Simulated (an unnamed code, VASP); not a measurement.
# In: VASP beside the unnamed code

The input INCAR:

```
SYSTEM = In
ALGO = Normal
EDIFF = 1E-6
ENCUT = 520
GGA = CA
ISIF = 2
ISMEAR = -1
LASPH = .True.
LCHARG = .False.
LREAL = .False.
LWAVE = .False.
NBANDS = 20
NELM = 60
PREC = Accurate
SIGMA = 0.1
```

Contents of KPOINTS:

```
k-points
0
Gamma
  10 10 10
  0 0 0
```

Contents of POSCAR:

```
In
1.0
    0.0000000000      3.3158172807      3.3158172807
    3.3158172807      0.0000000000      3.3158172807
    3.3158172807      3.3158172807      0.0000000000
In
2
Direct
    0.1250000000      0.1250000000      0.1250000000
    0.8750000000      0.8750000000      0.8750000000
```

Input for the unnamed code:

```yaml
crystal:
  lattice:
    - [0.0, 3.3158172807, 3.3158172807]
    - [3.3158172807, 0.0, 3.3158172807]
    - [3.3158172807, 3.3158172807, 0.0]
  atoms:
    - { symbol: In, position: [0.125, 0.125, 0.125] }
    - { symbol: In, position: [0.875, 0.875, 0.875] }
hamiltonian:
  xc: lda
  pseudopotentials:
    kind: paw
    paw:
      In: "pseudopotentials/In.paw"
basis:
  ecutwfc: 420
  fft_grid_basis: typed
kpoints:
  mp_grid: { grid: [10, 10, 10], shift: [0, 0, 0] }
magnetization:
  spin_polarized: false
scf:
  occupations: { method: fermi_dirac, width: 0.1 }
  lower_state_search: "off"
output:
  stress: true
```

Alike in both runs: task single point; functional LDA; k mesh 10 × 10 × 10; occupations fermi-dirac, width 0.1 eV; no spin polarisation.

|  | VASP | unnamed code |
| --- | --- | --- |
| version | VASP 6.6.1 | unnamed code |
| potentials or method | VASP PAW LDA potentials, release 64 (In_d), cutoff 520 eV | plane waves (420 eV) with PAW, scalar-relativistic |
| valence electrons in the cell | 26 | 26 |

```csv
,VASP,unnamed code,unnamed code less VASP
pressure (GPa),-1.9,-2.0,-0.01
```

LDA's correlation is that of Perdew and Zunger in VASP and of Perdew and Wang (1992) in the unnamed code.
